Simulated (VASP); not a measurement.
# Cu in VASP: further runs

Runs on Cu. Level: LDA. Tasks: single point.

All numbers are computed with VASP 6.6.1; they aren't measurements. Logs are shortened: lines on timing, memory, paths and dates and some standing lists are left out, and cuts for length are marked.

### Step 1. The cell of the first run

The cell holds a slab with vacuum, 6 atoms: a = 2.504 Å, b = 2.504 Å, c = 24.576 Å, α = 90.00°, β = 90.00°, γ = 120.00°.

### Step 2. Single point, LDA

INCAR reads:

```
SYSTEM = Cu
PREC = Accurate
ENCUT = 520
EDIFF = 1E-7
ISMEAR = 1
SIGMA = 0.2
LREAL = .False.
LASPH = .True.
NELM = 80
ALGO = Normal
ISIF = 2
LWAVE = .False.
LCHARG = .False.
NBANDS = 42
```

KPOINTS reads:

```
Automatic mesh
0
Gamma
  10 10 1
  0 0 0
```

POSCAR reads:

```
Cu
1.0
    2.5036600000      0.0000000000      0.0000000000
   -1.2518300000      2.1682300000      0.0000000000
    0.0000000000      0.0000000000     24.5755900000
Cu
6
Direct
    0.0000000000      0.0000000000      0.3737600000
    0.6666666667      0.3333333333      0.2896100000
    0.3333333333      0.6666666667      0.4579900000
    0.0000000000      0.0000000000      0.6262400000
    0.6666666667      0.3333333333      0.5420100000
    0.3333333333      0.6666666667      0.7103900000
```

Potentials or basis: VASP PAW LDA potentials, release 64 (Cu).

Run with:

```sh
$ cat potpaw_LDA.64/Cu/POTCAR > POTCAR
$ mpirun -np 1 vasp_std > vasp.out
```

OUTCAR:

```text
SYSTEM = Cu
   PREC = Accurate
   ENCUT = 520
   EDIFF = 1E-7
   ISMEAR = 1
   LREAL = .False.
   LASPH = .True.
   NELM = 80
   ISIF = 2

 ion  position               nearest neighbor table
   1  0.000  0.000  0.374-   2 2.52   2 2.52   2 2.52   3 2.52   3 2.52   3 2.52
   2  0.667  0.333  0.290-   1 2.52   1 2.52   1 2.52
   3  0.333  0.667  0.458-   5 2.52   5 2.52   5 2.52   1 2.52   1 2.52   1 2.52
   4  0.000  0.000  0.626-   6 2.52   6 2.52   6 2.52   5 2.52   5 2.52   5 2.52
   5  0.667  0.333  0.542-   3 2.52   3 2.52   3 2.52   4 2.52   4 2.52   4 2.52
   6  0.333  0.667  0.710-   4 2.52   4 2.52   4 2.52

  LATTYP: Found a hexagonal cell.
 ALAT       =     2.5036600000
 C/A-ratio  =     9.8158655728

  Lattice vectors:

 A1 = (   2.5036600000,   0.0000000000,   0.0000000000)
 A2 = (  -1.2518300000,   2.1682300000,   0.0000000000)
 A3 = (   0.0000000000,   0.0000000000,  24.5755900000)

Analysis of symmetry for initial positions (statically):
=====================================================================
 Subroutine PRICEL returns:
 Original cell was already a primitive cell.

 Routine SETGRP: Setting up the symmetry group for a
 hexagonal supercell.

 Subroutine GETGRP returns: Found 12 space group operations
 (whereof 12 operations were pure point group operations)
 out of a pool of 24 trial point group operations.

The static configuration has the point symmetry D_3d.

Analysis of symmetry for dynamics (positions and initial velocities):
=====================================================================
 Subroutine PRICEL returns:
 Original cell was already a primitive cell.

 Routine SETGRP: Setting up the symmetry group for a
 hexagonal supercell.

 Subroutine GETGRP returns: Found 12 space group operations
 (whereof 12 operations were pure point group operations)
 out of a pool of 24 trial point group operations.

The dynamic configuration has the point symmetry D_3d.

 Subroutine INISYM returns: Found 12 space group operations
 (whereof 12 operations are pure point group operations),
 and found     1 'primitive' translations

----------------------------------------------------------------------------------------

                                     Primitive cell

  volume of cell :     133.4089

  direct lattice vectors                    reciprocal lattice vectors
     2.503660000  0.000000000  0.000000000     0.399415256  0.230602842  0.000000000
    -1.251830000  2.168230000  0.000000000     0.000000000  0.461205684  0.000000000
     0.000000000  0.000000000 24.575590000     0.000000000  0.000000000  0.040690783

  length of vectors
     2.503660000  2.503657261 24.575590000     0.461205179  0.461205684  0.040690783

  position of ions in fractional coordinates (direct lattice)
     0.000000000  0.000000000  0.373760000
     0.666666667  0.333333333  0.289610000
     0.333333333  0.666666667  0.457990000
     0.000000000  0.000000000  0.626240000
     0.666666667  0.333333333  0.542010000
     0.333333333  0.666666667  0.710390000

  ion indices of the primitive-cell ions
   primitive index   ion index
                 1           1
                 2           2
                 3           3
                 4           4
                 5           5
                 6           6

----------------------------------------------------------------------------------------

 KPOINTS: Automatic mesh

Automatic generation of k-mesh.
 Grid dimensions read from file:
 generate k-points for:   10   10    1

 Generating k-lattice:

  Cartesian coordinates                     Fractional coordinates (reciprocal lattice)
     0.039941526  0.023060284  0.000000000     0.100000000  0.000000000  0.000000000
     0.000000000  0.046120568  0.000000000     0.000000000  0.100000000  0.000000000
     0.000000000  0.000000000  0.040690783     0.000000000  0.000000000  1.000000000

  Length of vectors
     0.046120518  0.046120568  0.040690783

  Shift w.r.t. Gamma in fractional coordinates (k-lattice)
     0.000000000  0.000000000  0.000000000

 Subroutine IBZKPT returns following result:
 ===========================================

 Found     14 irreducible k-points:

 Following reciprocal coordinates:
            Coordinates               Weight
  0.000000  0.000000  0.000000      1.000000
  0.100000 -0.000000  0.000000      6.000000
  0.200000 -0.000000  0.000000      6.000000
  0.300000  0.000000  0.000000      6.000000
  0.400000 -0.000000  0.000000      6.000000
  0.500000  0.000000  0.000000      3.000000
  0.100000  0.100000  0.000000      6.000000
  0.200000  0.100000  0.000000     12.000000
  0.300000  0.100000  0.000000     12.000000
  0.400000  0.100000  0.000000     12.000000
  0.200000  0.200000  0.000000      6.000000
  0.300000  0.200000  0.000000     12.000000
  0.400000  0.200000  0.000000      6.000000
  0.300000  0.300000  0.000000      6.000000
   k-points           NKPTS =     14   k-points in BZ     NKDIM =     14   number of bands    NBANDS=     42
   number of dos      NEDOS =    301   number of ions     NIONS =      6
   total plane-waves  NPLWV =  76800
   dimension x,y,z NGX =    20 NGY =   20 NGZ =  192
   dimension x,y,z NGXF=    40 NGYF=   40 NGZF=  384
   ions per type =               6
   NGX,Y,Z   is equivalent  to a cutoff of  13.28, 13.28, 12.99 a.u.
   NGXF,Y,Z  is equivalent  to a cutoff of  26.56, 26.56, 25.98 a.u.
 SYSTEM =  Cu
   PREC   = accura    normal or accurate (medium, high low for compatibility)
   ISTART =      0    job   : 0-new  1-cont  2-samecut
   ICHARG =      2    charge: 1-file 2-atom 10-const
   ISPIN  =      1    spin polarized calculation?
   LNONCOLLINEAR =      F non collinear calculations
   LSORBIT =      F    spin-orbit coupling
   LASPH  =      T    aspherical Exc in radial PAW
   ENCUT  =  520.0 eV  38.22 Ry    6.18 a.u.   4.66  4.66 45.69*2*pi/ulx,y,z
   NELM   =     80;   NELMIN=  2; NELMDL= -5     # of ELM steps
   EDIFF  = 0.1E-06   stopping-criterion for ELM
   LREAL  =      F    real-space projection
   EDIFFG = 0.1E-05   stopping-criterion for IOM
   NSW    =      0    number of steps for IOM
   IBRION =     -1    ionic relax: 0-MD 1-quasi-New 2-CG
   NFREE  =      0    steps in history (QN), initial steepest desc. (CG)
   ISIF   =      2    stress and relaxation
   ISYM   =      2    0-nonsym 1-usesym 2-fastsym
   POTIM  = 0.5000    time-step for ionic-motion
   TEBEG  =    0.0;   TEEND  =   0.0 temperature during run
   PSTRESS=    0.0 pullay stress
   NELECT =      66.0000    total number of electrons
   NUPDOWN=      -1.0000    fix difference up-down
   EMIN   =  10.00;   EMAX   =-10.00  energy-range for DOS
   EFERMI =   0.00;   METHOD = LEGACY
   ISMEAR =     1;   SIGMA  =   0.20  broadening in eV -4-tet -1-fermi 0-gaus
   EFERMI_NEDOS =   21; number of points for ismear=-14 and -15
   IALGO  =     38    algorithm
   IMIX   =      4    mixing-type and parameters
     AMIX     =   0.40;   BMIX     =  1.00
     AMIX_MAG =   1.60;   BMIX_MAG =  1.00
  volume/ion in A,a.u.               =      22.23       150.05
  Fermi-wavevector in a.u.,A,eV,Ry     =   1.294776  2.446772 22.809412  1.676445
  Thomas-Fermi vector in A             =   2.426337
   LORBIT       =      0    0 simple, 1 ext, 2 COOP (PROOUT), +10 PAW based schemes
   GGA     = CA    functional components
   LHFCALC =     F    Hartree Fock is set to
   AEXX    =    0.0000 exact exchange contribution
   IVDW    =     0    specifies the selected vdW correction
   LEPSILON=     F    determine dielectric tensor
   LRPA    =     F    only Hartree local field effects (RPA)
 non-spin polarized calculation
 Methfessel and Paxton  Order N= 1 SIGMA  =   0.20
  energy-cutoff  :      520.00
  volume of cell :      133.41
 maximum number of plane-waves:      3631
 NGX is ok and might be reduce to    20

 number of electron      66.0000029 magnetization

 Free energy of the ion-electron system (eV)
  ---------------------------------------------------
  ext. energy  EPLUGINS =         0.00000000
  ---------------------------------------------------
  free energy    TOTEN  =       -26.93549231 eV

  energy without entropy =      -26.92904316  energy(sigma->0) =      -26.93334259

 E-fermi :   1.5190     XC(G=0):  -7.5496

 val. band max:        1.3889697263   @ k =   0.2000   0.2000   0.0000
 cond. band min:       1.5644147102   @ k =   0.2000   0.1000   0.0000
 fundamental gap:      0.1754449839
 Fermi energy:         1.5190486397

 k-point     1 :       0.0000    0.0000    0.0000
  band No.  band energies     occupation
      1      -7.9794      2.00000
      2      -7.3524      2.00000
      3      -6.3340      2.00000
      4      -5.1364      2.00000
      5      -4.2481      2.00000
      6      -3.9323      2.00000
[... 34 lines left out ...]
     41       7.5214      0.00000
     42       9.5282      0.00000

 k-point     2 :       0.1000   -0.0000    0.0000
  band No.  band energies     occupation
      1      -7.6448      2.00000
      2      -7.0256      2.00000
      3      -6.0216      2.00000
      4      -4.8447      2.00000
      5      -3.9876      2.00000
      6      -3.7105      2.00000
[... 34 lines left out ...]
     41       7.8154      0.00000
     42       9.8355      0.00000

 k-point     3 :       0.2000   -0.0000    0.0000
  band No.  band energies     occupation
      1      -6.6818      2.00000
      2      -6.0971      2.00000
      3      -5.1622      2.00000
      4      -4.0962      2.00000
      5      -3.3603      2.00000
      6      -3.1772      2.00000
[... 447 lines left out ...]
      4      -2.9626      2.00000
      5      -2.8434      2.00000
      6      -2.6766      2.00000
[... 34 lines left out ...]
     41       9.5194      0.00000
     42       9.6336      0.00000

 k-point    14 :       0.3000    0.3000    0.0000
  band No.  band energies     occupation
      1      -2.8627      2.00000
      2      -2.8561      2.00000
      3      -2.7883      2.00000
      4      -2.7267      2.00000
      5      -2.7144      2.00000
      6      -2.6063      2.00000
[... 34 lines left out ...]
     41       8.2136      0.00000
     42       8.7984      0.00000

------------------------ aborting loop because EDIFF is reached ----------------------------------------

  FORCE on cell =-STRESS in cart. coord.  units (eV):
  Direction    XX          YY          ZZ          XY          YZ          ZX
  --------------------------------------------------------------------------------------
  -------------------------------------------------------------------------------------
  Total       -2.8943943     -2.8943858     -2.7850742      0.0000000      0.0000000      0.0000000
  in kB      -34.7603082    -34.7602068    -33.4474256      0.0000000      0.0000000      0.0000000
  external PRESSURE =     -34.3226469 kB  Pullay stress =       0.0000000 kB

 VOLUME and BASIS-vectors are now :
 -----------------------------------------------------------------------------
  energy-cutoff  :      520.00
  volume of cell :      133.41
      direct lattice vectors                 reciprocal lattice vectors
     2.503660000  0.000000000  0.000000000     0.399415256  0.230602842  0.000000000
    -1.251830000  2.168230000  0.000000000     0.000000000  0.461205684  0.000000000
     0.000000000  0.000000000 24.575590000     0.000000000  0.000000000  0.040690783

 POSITION                                       TOTAL-FORCE (eV/Angst)
 -----------------------------------------------------------------------------------
      0.00000      0.00000      9.18537        -0.000000      0.000000      0.049978
      1.25183      0.72274      7.11734         0.000000      0.000000      0.248623
     -0.00000      1.44549     11.25537         0.000000      0.000000     -0.060229
      0.00000      0.00000     15.39022        -0.000000      0.000000     -0.049978
      1.25183      0.72274     13.32022        -0.000000      0.000000      0.060229
     -0.00000      1.44549     17.45825        -0.000000     -0.000000     -0.248623
 -----------------------------------------------------------------------------------
    total drift:                               -0.000000     -0.000000      0.000000

  FREE ENERGIE OF THE ION-ELECTRON SYSTEM (eV)
  ---------------------------------------------------
  free  energy   TOTEN  =       -26.9354923080 eV

  energy  without entropy=      -26.9290431601  energy(sigma->0) =      -26.93334259
```

Wall time 1.8 min (1 thread of AMD EPYC 9R45 (Zen 5), shared host); peak memory 0.2 GiB.

Results:

```yaml
Free_energy: -26.9355 eV
Largest_force: 0.249 eV/Å
Band_gap_on_the_k_mesh: zero (bands 33 and 34 overlap by 4.69 eV)
```

Forces on the atoms (eV/Å):
```
Cu   0.000  0.000  0.050
Cu   0.000  0.000  0.249
Cu   0.000  0.000 -0.060
Cu   0.000  0.000 -0.050
Cu   0.000  0.000  0.060
Cu   0.000  0.000 -0.249
```

Caveat: there is no dipole correction, which matters where the two faces differ.

### Step 3. Single point, LDA

INCAR reads:

```
SYSTEM = Cu
ALGO     = Normal         ! electronic algorithm
EDIFF    = 1E-6           ! SCF threshold, eV
ENCUT    = 520            ! plane-wave cutoff, eV
GGA      = CA             ! functional
ISIF     = 2              ! what is computed and relaxed
ISMEAR   = 1              ! smearing method
LASPH    = .True.         ! aspherical terms in the spheres
LCHARG   = .False.        ! write CHGCAR
LREAL    = .False.        ! projectors in reciprocal space
LWAVE    = .False.        ! write WAVECAR
NBANDS   = 42             ! bands
NELM     = 80             ! most SCF steps
PREC     = Accurate       ! precision mode
SIGMA    = 0.1            ! smearing width, eV
```

KPOINTS reads:

```
k-points
0
Gamma
  10 10 1
  0 0 0
```

POSCAR is that of step 2.

Potentials or basis: VASP PAW LDA potentials, release 64 (Cu).

Run with:

```sh
$ cat potpaw_LDA.64/Cu/POTCAR > POTCAR
$ mpirun -np 1 vasp_std > vasp.out
```

Wall time 99 s (1 thread of AMD EPYC 9R45 (Zen 5), shared host); peak memory 0.19 GiB.

Results (log left out):

* Free energy: -26.9335 eV
* Largest force: 0.234 eV/Å
* Band gap on the k mesh: zero (bands 33 and 34 overlap by 4.69 eV)

Forces in eV/Å, atoms in the order of the input:
```
Cu   0.000  0.000  0.056
Cu   0.000  0.000  0.234
Cu   0.000  0.000 -0.065
Cu   0.000  0.000 -0.056
Cu   0.000  0.000  0.065
Cu   0.000  0.000 -0.234
```

Levels at points of the mesh, in eV from the Fermi level:
```
           k point  band 31  band 32  band 33  band 34  band 35  band 36  band 37  band 38
(0.00, 0.00, 0.00)    -1.97    -1.80    -1.80    -1.73    -1.73    -1.01    -0.55     4.38
(0.50, 0.00, 0.00)    -0.57     0.24     0.86     1.24     1.46     1.51     4.28     4.92
```

Caveat: there is no dipole correction, which matters where the two faces differ.

The gap in the log of VASP goes by the Fermi energy; the results here count the filled bands.